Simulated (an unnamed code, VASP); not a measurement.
# Pt3Pb in VASP and in the unnamed code

```
Pt Pb
1.0
     4.05800    0.02029    0.02029
     0.02029    4.05800    0.02029
     0.02029    0.02029    4.05800
Pt Pb
3 1
Direct
  0.00000 0.50000 0.50000
  0.50000 0.00000 0.50000
  0.50000 0.50000 0.00000
  0.00000 0.00000 0.00000
```

Change from the starting cell: equal xy, yz and zx shear strains of +1 %, crystal datasets.

Alike in both runs: task electric field gradients; functional LDA; k mesh 9 × 9 × 9; occupations fermi-dirac, width 0.03 eV; no spin polarisation.

```csv
,VASP,unnamed code
version,VASP 6.6.1,unnamed code
potentials or method,"VASP PAW LDA potentials, release 64 (Pt, Pb_d), cutoff 520 eV","all-electron PAW with datasets made for the crystal, scalar-relativistic"
```

```csv
,VASP,unnamed code,unnamed code less VASP
pressure (GPa),-2.2,-2.8,-0.61
"traceless stress, the component that is largest in VASP (GPa)",-0.62,-0.59,+0.026
size of Vzz on the site where it differs most (V/Å²),148.1,160.6,+12.51
```

LDA's correlation is that of Perdew and Zunger in VASP and of Perdew and Wang (1992) in the unnamed code. The unnamed code ran all-electron here, and VASP with PAW potentials.

Neither program's run includes spin-orbit coupling.

Cost of the runs:

- unnamed code: 45 s of wall time on 1 thread of an Arm Neoverse V1, started by `dft run input.yaml --threads 1 --pin off --max-ram 4096MiB --backend cpu --events-out ev --progress --plain --runs-dir out`.

Each time is that of a single run on a shared host, so it is rough. A run may also have computed things that aren't shown. The unnamed code was a development build.
